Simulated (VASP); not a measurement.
A run of VASP 6.6.1:

INCAR

```
  PREC = Accurate
  ENCUT = 520
  EDIFF = 1E-7
  ISMEAR = 0
  SIGMA = 0.02
  LREAL = False
  LASPH = True
  NELM = 100
  ALGO = Normal
  ISIF = 2
  LWAVE = False
  LCHARG = True
  GGA = RP
  LELF = True
  LVHAR = True
  NBANDS = 10
```

KPOINTS

```
Automatic mesh
0
Gamma
  7 7 11
```

POSCAR

```
I
1.0
    2.5383465792     -3.7066249365      0.0000000000
    2.5383465792      3.7066249365      0.0000000000
   -1.6208748370      0.0000000000      2.3810977968
I
1
Direct
    0.5000000000      0.5000000000      0.5000000000
```

Potentials or basis: VASP PAW PBE potentials, release 64 (I).

Command:

```console
$ cat potpaw_PBE.64/I/POTCAR > POTCAR
$ mpirun -np 1 vasp_std > vasp.out
```

Hardware: 1 thread of AMD EPYC 7571 (shared host).

Task: Estimate the wall time of this run.

Result: Run time: 3.1 min on 1 thread of AMD EPYC 7571 (shared host), peak memory 0.19 GiB. Counts: scf iterations 13, k points 156.
